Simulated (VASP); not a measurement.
Here is a VASP 6.6.1 calculation.

The input INCAR:

```
ALGO = Normal
EDIFF = 1E-6
ENCUT = 400
GGA = PE
GGA_COMPAT = False
ISIF = 2
ISMEAR = 0
IVDW = 13
LASPH = True
LCHARG = True
LELF = True
LREAL = False
LVHAR = True
LWAVE = False
NBANDS = 20
NELM = 120
NELMDL = -8
PREC = Accurate
SIGMA = 0.005
```

The input KPOINTS:

```
k-points
0
Gamma
  1 1 1
```

File POSCAR:

```
AlCl3
1.0
   13.5921454378      0.0000000000      0.0000000000
    0.0000000000     14.0921454378      0.0000000000
    0.0000000000      0.0000000000     14.5921454378
Al Cl
1 3
Direct
    0.5029591600      0.5047498900      0.5006993200
    0.4104941600      0.4307549400      0.5890134800
    0.5360619200      0.4491754900      0.3722766200
    0.5623275600      0.6343240200      0.5407912200
```

Potentials or basis: VASP PAW PBE potentials, release 64 (Al, Cl).

Launch:

```bash
$ cat potpaw_PBE.64/Al/POTCAR potpaw_PBE.64/Cl/POTCAR > POTCAR
$ mpirun -np 1 vasp_gam > vasp.out
```

(1) Predict the dispersion energy per atom.

(2) Predict the gap between the frontier levels.

(3) Estimate the largest force.

## Answers

(1) -0.035 eV.

(2) 5.63 eV.

(3) 0.033 eV/Å.

The PBE+D4 single point behind this (4 atoms in its input) took 3 min of wall time on one MPI rank of Intel Xeon Platinum 8375C (Ice Lake). The host was shared with other jobs.
